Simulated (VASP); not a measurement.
# Al15CN16 (a cell with a defect) in VASP: a series of runs

Al15CN16 (a cell with a defect) is run at these levels: PBE; tasks: single point, relaxation of the atoms.

Everything below comes from runs of VASP 6.6.1. Logs are shortened: lines on timing, memory, paths and dates and some standing lists are left out, and cuts for length are marked.

**1. The cell of the first run**

The cell holds a defect, 32 atoms: a = 6.260 Å, b = 6.260 Å, c = 10.036 Å, α = 90.00°, β = 90.00°, γ = 120.00°.

**2. Single point, PBE**

Contents of INCAR:

```
SYSTEM = Al15CN16
PREC = Accurate
ENCUT = 520
EDIFF = 1E-6
ISMEAR = -1
SIGMA = 0.01
LREAL = Auto
LASPH = .True.
NELM = 120
ALGO = Normal
ISIF = 2
LWAVE = .False.
LCHARG = .True.
GGA = PE
LELF = .True.
LVHAR = .True.
NBANDS = 86
NELECT = 128.0
GGA_COMPAT = .False.
```

Contents of KPOINTS:

```
Automatic mesh
0
Gamma
  2 2 2
  0.5 0.5 0.5
```

Contents of POSCAR:

```
Al15CN16
1.0
    6.2604124029      0.0000000578      0.0000000000
   -3.1302062515      5.4216761502      0.0000000000
    0.0000000000      0.0000000000     10.0361163407
Al C N
15 1 16
Direct
    0.3287245550      0.1708142220      0.2519155122
    0.3334303025      0.1656586842      0.7432739673
    0.1666178793      0.3332535563      0.9972691812
    0.3292338474      0.6570678536      0.2517135023
    0.1542865581      0.8263307356      0.5023262549
    0.3339904297      0.6669363845      0.7429616782
    0.1689999513      0.8342090119      0.9992942991
    0.8434940998      0.1709994411      0.2516481245
    0.6729880573      0.3454456457      0.5023877798
    0.8320541642      0.1651904192      0.7432469178
    0.6653788740      0.3305267653      0.9994441353
    0.8334907672      0.6662785792      0.2481121497
    0.6711881896      0.8276187617      0.5024725957
    0.8333228208      0.6659263091      0.7538019861
    0.6655185557      0.8340825441      0.9992416637
    0.1656998830      0.3308638868      0.5058985445
    0.3078037159      0.1906126920      0.4489071469
    0.1683613842      0.3321353980      0.1855425928
    0.3308797691      0.1687774895      0.9345125760
    0.1671780044      0.3312255275      0.6584368133
    0.3060607254      0.6198311775      0.4484710820
    0.1725366079      0.8340642109      0.1944240147
    0.3309097274      0.6650160784      0.9339254163
    0.1652623714      0.8303598005      0.6887987759
    0.8826601961      0.1956418241      0.4487242072
    0.6657447820      0.3270941680      0.1947043481
    0.8346244968      0.1686854330      0.9340843341
    0.6685716295      0.3338302773      0.6887299016
    0.8313440371      0.6681036315      0.4377144735
    0.6663087724      0.8339951305      0.1934215020
    0.8321556719      0.6672089717      0.9431166271
    0.6692179502      0.8304691587      0.6886331385
```

Potentials or basis: VASP PAW PBE potentials, release 64 (Al, C, N).

Command:

```sh
> cat potpaw_PBE.64/Al/POTCAR potpaw_PBE.64/C/POTCAR potpaw_PBE.64/N/POTCAR > POTCAR
> mpirun -np 1 vasp_std > vasp.out
```

OUTCAR:

```text
SYSTEM = Al15CN16
   PREC = Accurate
   ENCUT = 520
   EDIFF = 1E-6
   ISMEAR = -1
   LREAL = Auto
   LASPH = .True.
   NELM = 120
   ISIF = 2
   GGA = PE
   NELECT = 128.0

 ion  position               nearest neighbor table
   1  0.329  0.171  0.252-  18 1.87  22 1.92  26 1.92  17 1.99   8 3.04   4 3.04   3 3.10  11 3.12
                             7 3.12  12 3.13   9 3.13   5 3.13  12 3.13   4 3.22   8 3.22
   2  0.333  0.166  0.743-  28 1.90  24 1.90  19 1.92  20 1.99   5 3.04   9 3.04  10 3.12   6 3.12
                             3 3.13  14 3.13  14 3.13   7 3.14   6 3.14  10 3.14  11 3.14
   3  0.167  0.333  0.997-  18 1.89  19 1.89  23 1.91  27 1.91   8 3.10   4 3.10   1 3.10   2 3.13
                             6 3.13   7 3.13  10 3.13  15 3.13  11 3.13  11 3.13  15 3.13   7 3.13
   4  0.329  0.657  0.252-  18 1.88  22 1.90  30 1.92  21 1.99   8 3.04   1 3.04   3 3.10  15 3.12
                             7 3.13  13 3.13  12 3.13   5 3.13  12 3.13   1 3.22   8 3.22
   5  0.154  0.826  0.502-  29 1.87  24 1.87  21 2.02  17 2.05   9 3.01  13 3.03   6 3.04   2 3.04
                            14 3.07  12 3.09   1 3.13   4 3.13  13 3.23   9 3.25
   6  0.334  0.667  0.743-  24 1.88  32 1.90  23 1.92  20 2.01  13 3.03   5 3.04  10 3.12   2 3.12
                             3 3.13  14 3.13  14 3.13   2 3.14  15 3.14   7 3.14  10 3.14
   7  0.169  0.834  0.999-  31 1.91  23 1.91  19 1.93  22 1.96  14 3.06  12 3.09  11 3.11  15 3.11
                             1 3.12   4 3.13   3 3.13   3 3.13   2 3.14   6 3.14  15 3.15  11 3.15
   8  0.843  0.171  0.252-  18 1.88  26 1.90  30 1.92  25 1.99   1 3.04   4 3.04   3 3.10  15 3.12
                            11 3.12  12 3.13  13 3.13  12 3.13   9 3.14   4 3.22   1 3.22
   9  0.673  0.345  0.502-  29 1.87  28 1.87  25 2.03  17 2.06   5 3.01  13 3.02  10 3.04   2 3.04
[... 16 lines left out ...]
  19  0.331  0.169  0.935-   3 1.89   2 1.92   7 1.93  11 1.93
  20  0.167  0.331  0.658-  16 1.53   2 1.99  10 2.01   6 2.01
  21  0.306  0.620  0.448-  16 1.67   4 1.99   5 2.02  13 2.06
[... 9 lines left out ...]
  31  0.832  0.667  0.943-  15 1.89  14 1.90  11 1.91   7 1.91
  32  0.669  0.830  0.689-  13 1.87  10 1.90   6 1.90  14 1.90

  LATTYP: Found a hexagonal cell.
 ALAT       =     6.2604124029
 C/A-ratio  =     1.6031078617

  Lattice vectors:

 A1 = (   6.2604124029,   0.0000000578,   0.0000000000)
 A2 = (  -3.1302062515,   5.4216761502,   0.0000000000)
 A3 = (   0.0000000000,   0.0000000000,  10.0361163407)

Analysis of symmetry for initial positions (statically):
=====================================================================
 Subroutine PRICEL returns:
 Original cell was already a primitive cell.

 Routine SETGRP: Setting up the symmetry group for a
 hexagonal supercell.

 Subroutine GETGRP returns: Found  1 space group operations
 (whereof  1 operations were pure point group operations)
 out of a pool of 24 trial point group operations.

The static configuration has the point symmetry C_1 .

Analysis of symmetry for dynamics (positions and initial velocities):
=====================================================================
 Subroutine PRICEL returns:
 Original cell was already a primitive cell.

 Routine SETGRP: Setting up the symmetry group for a
 hexagonal supercell.

 Subroutine GETGRP returns: Found  1 space group operations
 (whereof  1 operations were pure point group operations)
 out of a pool of 24 trial point group operations.

The dynamic configuration has the point symmetry C_1 .

 Subroutine INISYM returns: Found  1 space group operations
 (whereof  1 operations are pure point group operations),
 and found     1 'primitive' translations

----------------------------------------------------------------------------------------

                                     Primitive cell

  volume of cell :     340.6451

  direct lattice vectors                    reciprocal lattice vectors
     6.260412403  0.000000058  0.000000000     0.159733885  0.092222403  0.000000000
    -3.130206252  5.421676150  0.000000000    -0.000000002  0.184444804  0.000000000
     0.000000000  0.000000000 10.036116341     0.000000000  0.000000000  0.099640136

  length of vectors
     6.260412403  6.260412403 10.036116341     0.184444804  0.184444804  0.099640136

  position of ions in fractional coordinates (direct lattice)
     0.328724555  0.170814222  0.251915512
     0.333430302  0.165658684  0.743273967
     0.166617879  0.333253556  0.997269181
     0.329233847  0.657067854  0.251713502
     0.154286558  0.826330736  0.502326255
     0.333990430  0.666936384  0.742961678
[... 24 lines left out ...]
     0.832155672  0.667208972  0.943116627
     0.669217950  0.830469159  0.688633139

  ion indices of the primitive-cell ions
   primitive index   ion index
                 1           1
                 2           2
                 3           3
                 4           4
                 5           5
                 6           6
[... 24 lines left out ...]
                31          31
                32          32

----------------------------------------------------------------------------------------

 KPOINTS: Automatic mesh

Automatic generation of k-mesh.
 Grid dimensions read from file:
 generate k-points for:    2    2    2

 Generating k-lattice:

  Cartesian coordinates                     Fractional coordinates (reciprocal lattice)
     0.079866942  0.046111202  0.000000000     0.500000000  0.000000000  0.000000000
    -0.000000001  0.092222402  0.000000000     0.000000000  0.500000000  0.000000000
     0.000000000  0.000000000  0.049820068     0.000000000  0.000000000  0.500000000

  Length of vectors
     0.092222402  0.092222402  0.049820068

  Shift w.r.t. Gamma in fractional coordinates (k-lattice)
     0.500000000  0.500000000  0.500000000

 Subroutine IBZKPT returns following result:
 ===========================================

 Found     12 irreducible k-points:

 Following reciprocal coordinates:
            Coordinates               Weight
  0.250000  0.250000  0.250000      2.000000
 -0.250000  0.500000  0.250000      2.000000
  0.500000  0.250000  0.250000      2.000000
 -0.250000 -0.250000  0.250000      2.000000
  0.250000  0.500000  0.250000      2.000000
  0.500000 -0.250000  0.250000      2.000000
 -0.250000  0.250000  0.250000      2.000000
 -0.250000  0.000000  0.250000      2.000000
  0.000000 -0.250000  0.250000      2.000000
  0.250000 -0.250000  0.250000      2.000000
  0.250000  0.000000  0.250000      2.000000
  0.000000  0.250000  0.250000      2.000000
   k-points           NKPTS =     12   k-points in BZ     NKDIM =     12   number of bands    NBANDS=     86
   number of dos      NEDOS =    301   number of ions     NIONS =     32
   total plane-waves  NPLWV = 184320
   dimension x,y,z NGX =    48 NGY =   48 NGZ =   80
   dimension x,y,z NGXF=    96 NGYF=   96 NGZF=  160
   ions per type =              15   1  16
   NGX,Y,Z   is equivalent  to a cutoff of  12.75, 12.75, 13.25 a.u.
   NGXF,Y,Z  is equivalent  to a cutoff of  25.49, 25.49, 26.50 a.u.
 SYSTEM =  Al15CN16
   PREC   = accura    normal or accurate (medium, high low for compatibility)
   ISTART =      0    job   : 0-new  1-cont  2-samecut
   ICHARG =      2    charge: 1-file 2-atom 10-const
   ISPIN  =      1    spin polarized calculation?
   LNONCOLLINEAR =      F non collinear calculations
   LSORBIT =      F    spin-orbit coupling
   LASPH  =      T    aspherical Exc in radial PAW
   ENCUT  =  520.0 eV  38.22 Ry    6.18 a.u.  11.64 11.64 18.66*2*pi/ulx,y,z
   NELM   =    120;   NELMIN=  2; NELMDL= -5     # of ELM steps
   EDIFF  = 0.1E-05   stopping-criterion for ELM
   LREAL  =      T    real-space projection
   EDIFFG = 0.1E-04   stopping-criterion for IOM
   NSW    =      0    number of steps for IOM
   IBRION =     -1    ionic relax: 0-MD 1-quasi-New 2-CG
   NFREE  =      0    steps in history (QN), initial steepest desc. (CG)
   ISIF   =      2    stress and relaxation
   ISYM   =      2    0-nonsym 1-usesym 2-fastsym
   POTIM  = 0.5000    time-step for ionic-motion
   TEBEG  =    0.0;   TEEND  =   0.0 temperature during run
   PSTRESS=    0.0 pullay stress
   NELECT =     128.0000    total number of electrons
   NUPDOWN=      -1.0000    fix difference up-down
   EMIN   =  10.00;   EMAX   =-10.00  energy-range for DOS
   EFERMI =   0.00;   METHOD = LEGACY
   ISMEAR =    -1;   SIGMA  =   0.01  broadening in eV -4-tet -1-fermi 0-gaus
   EFERMI_NEDOS =   21; number of points for ismear=-14 and -15
   IALGO  =     38    algorithm
   IMIX   =      4    mixing-type and parameters
     AMIX     =   0.40;   BMIX     =  1.00
     AMIX_MAG =   1.60;   BMIX_MAG =  1.00
  volume/ion in A,a.u.               =      10.65        71.84
  Fermi-wavevector in a.u.,A,eV,Ry     =   1.181347  2.232422 18.988023  1.395580
  Thomas-Fermi vector in A             =   2.317622
   LORBIT       =      0    0 simple, 1 ext, 2 COOP (PROOUT), +10 PAW based schemes
   GGA     = PE    functional components
   LHFCALC =     F    Hartree Fock is set to
   AEXX    =    0.0000 exact exchange contribution
   IVDW    =     0    specifies the selected vdW correction
   LEPSILON=     F    determine dielectric tensor
   LRPA    =     F    only Hartree local field effects (RPA)
 non-spin polarized calculation
  energy-cutoff  :      520.00
  volume of cell :      340.65
 maximum number of plane-waves:      9173
 NGX is ok and might be reduce to    48

 number of electron     128.0000001 magnetization

 Free energy of the ion-electron system (eV)
  ---------------------------------------------------
  ext. energy  EPLUGINS =         0.00000000
  ---------------------------------------------------
  free energy    TOTEN  =      -244.47368408 eV

  energy without entropy =     -244.47368408  energy(sigma->0) =     -244.47368408

 E-fermi :   5.8792     XC(G=0): -10.7564

 val. band max:        5.5972912055   @ k =   0.2500  -0.2500   0.2500
 cond. band min:       8.6535053004   @ k =  -0.2500   0.2500   0.2500
 fundamental gap:      3.0562140949
 Fermi energy:         5.8791502677

 k-point     1 :       0.2500    0.2500    0.2500
  band No.  band energies     occupation
      1     -10.7382      2.00000
      2      -8.4957      2.00000
      3      -8.2514      2.00000
      4      -8.0841      2.00000
      5      -7.8550      2.00000
      6      -7.7229      2.00000
[... 937 lines left out ...]
     75      12.0599      0.00000
     76      12.0777      0.00000
 [bands above 76 left out]

------------------------ aborting loop because EDIFF is reached ----------------------------------------

  FORCE on cell =-STRESS in cart. coord.  units (eV):
  Direction    XX          YY          ZZ          XY          YZ          ZX
  --------------------------------------------------------------------------------------
  -------------------------------------------------------------------------------------
  Total      -23.8945975    -25.1164844    -23.8848243     -1.2198481     -0.0765296     -0.0753359
  in kB     -112.3849342   -118.1319106   -112.3389675     -5.7373869     -0.3599462     -0.3543319
  external PRESSURE =    -114.2852708 kB  Pullay stress =       0.0000000 kB

 VOLUME and BASIS-vectors are now :
 -----------------------------------------------------------------------------
  energy-cutoff  :      520.00
  volume of cell :      340.65
      direct lattice vectors                 reciprocal lattice vectors
     6.260412403  0.000000058  0.000000000     0.159733885  0.092222403  0.000000000
    -3.130206252  5.421676150  0.000000000    -0.000000002  0.184444804  0.000000000
     0.000000000  0.000000000 10.036116341     0.000000000  0.000000000  0.099640136

 POSITION                                       TOTAL-FORCE (eV/Angst)
 -----------------------------------------------------------------------------------
      1.52327      0.92610      2.52825         0.110145     -0.063085     -0.094918
      1.56887      0.89815      7.45958         0.118374     -0.074059     -0.092469
     -0.00006      1.80679     10.00871        -0.113450      0.063034     -0.063208
      0.00438      3.56241      2.52623         0.097678     -0.086609     -0.088116
     -1.62069      4.48010      5.04140        -0.119028     -0.002665     -0.067705
      0.00327      3.61591      7.45645         0.076354     -0.037417     -0.062008
[... 24 lines left out ...]
      3.12114      3.61739      9.46523         0.166600     -0.093743      0.149279
      1.59004      4.50253      6.91120        -0.191838      0.081909      0.125271
 -----------------------------------------------------------------------------------
    total drift:                                0.000768     -0.001094      0.006495

  FREE ENERGIE OF THE ION-ELECTRON SYSTEM (eV)
  ---------------------------------------------------
  free  energy   TOTEN  =      -244.4736840849 eV

  energy  without entropy=     -244.4736840849  energy(sigma->0) =     -244.47368408
```

Wall time 21 min (1 thread of AMD EPYC 9755, shared host); peak memory 0.51 GiB.

Results:

```
Free energy   : -244.4737 eV
Largest force : 0.408 eV/Å
```

Forces on the atoms (eV/Å):
```
Al   0.110 -0.063 -0.095
Al   0.118 -0.074 -0.092
Al  -0.113  0.063 -0.063
Al   0.098 -0.087 -0.088
Al  -0.119 -0.003 -0.068
Al   0.076 -0.037 -0.062
Al  -0.103  0.051 -0.079
Al   0.127 -0.036 -0.085
Al  -0.052  0.098 -0.067
Al   0.069 -0.037 -0.071
Al  -0.099  0.064 -0.083
Al   0.131 -0.071 -0.072
Al  -0.075  0.061 -0.117
Al   0.130 -0.076 -0.105
Al  -0.120  0.069 -0.120
C   -0.121  0.112 -0.072
N   -0.011  0.027  0.104
N   -0.167  0.090  0.024
N    0.153 -0.092  0.013
N   -0.095  0.063 -0.115
N    0.327  0.007  0.137
N   -0.179  0.091  0.070
N    0.164 -0.094  0.114
N   -0.170  0.113  0.088
N    0.150 -0.354  0.137
N   -0.169  0.107  0.071
N    0.160 -0.089  0.115
N   -0.172  0.096  0.098
N    0.169 -0.095  0.016
N   -0.192  0.109  0.192
N    0.167 -0.094  0.149
N   -0.192  0.082  0.125
```

Levels at points of the mesh, in eV from the Fermi level:
```
           k point  band 60  band 61  band 62  band 63  band 64  band 65  band 66  band 67  band 68  band 69
(0.25, 0.25, 0.25)    -0.80    -0.78    -0.74    -0.63    -0.46     3.46     4.94     5.30     5.68     5.80
```

Caveat: the k points lie up to 0.58 Å⁻¹ apart; the cell carries a net charge on a neutralising background, which shifts energy and pressure; the cell is charged against a uniform background, so pressure and absolute levels hang on convention.

(Continued in part 2 of 2.)
